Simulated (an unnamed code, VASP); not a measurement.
# Cs: VASP beside the unnamed code

The input INCAR:

```
SYSTEM = Cs
  PREC = Accurate
  ENCUT = 520
  EDIFF = 1E-8
  ISMEAR = -1
  SIGMA = 0.05
  LREAL = .False.
  LASPH = .True.
  NELM = 60
  ALGO = Normal
  ISIF = 2
  LWAVE = .False.
  LCHARG = .False.
  GGA = PE
  LEFG = .True.
  NBANDS = 10
```

The input KPOINTS:

```
regular mesh
0
Gamma
  11 11 11
  0 0 0
```

Contents of POSCAR:

```
Cs
1.0
    5.0212038749      0.0753180581      0.0000000000
    0.0753180581      5.0212038749      0.0000000000
    0.0000000000      0.0000000000      5.0212038749
Cs
1
Direct
    0.0000000000      0.0000000000      0.0000000000
```

Input for the unnamed code:

```yaml
crystal:
  lattice:
    - [5.0212038749, 0.0753180581, 0.0]
    - [0.0753180581, 5.0212038749, 0.0]
    - [0.0, 0.0, 5.0212038749]
  atoms:
    - { symbol: Cs, position: [0.0, 0.0, 0.0] }
kpoints:
  mp_grid: { grid: [11, 11, 11] }
scf:
  occupations: { method: fermi_dirac, width: 0.05 }
hamiltonian:
  xc: pbe
  pseudopotentials: { kind: all_electron, datasets: crystal }
output:
  forces: true
  stress: true
  eigenvalues: true
  efg: { contact_densities: true }
```

Change from the starting cell: xy shear strain of +3 %, crystal datasets.

Alike in both runs: task electric field gradients; functional PBE; k mesh 11 × 11 × 11; occupations fermi-dirac, width 0.05 eV; no spin polarisation.

```csv
,VASP,unnamed code
version,VASP 6.6.1,unnamed code
potentials or method,"VASP PAW PBE potentials, release 64 (Cs_sv), cutoff 520 eV","all-electron PAW with datasets made for the crystal, scalar-relativistic"
```

```csv
,VASP,unnamed code,unnamed code less VASP
pressure (GPa),0.0,0.0,+0.01
size of Vzz on the site where it differs most (V/Å²),0.7,0.7,+0.02
```

The unnamed code ran all-electron here, and VASP with PAW potentials.

Spin-orbit coupling is off throughout.

Time and hardware:

|  | VASP | unnamed code |
| --- | --- | --- |
| wall time | not given | 9 s |
| run on | 1 core | 1 thread |
| processor | Intel Xeon Platinum 8259CL (Skylake/Cascade Lake) | not recorded |
| launch command | `mpirun -np 1 vasp_std > vasp.out` | `dft run input.yaml --threads 1 --pin off --max-ram 2048MiB --backend cpu --events-out ev --progress --plain --runs-dir out` |

Each run was timed once on a shared host, so it is rough. A time includes anything else that the run computed. The unnamed code was a development build.
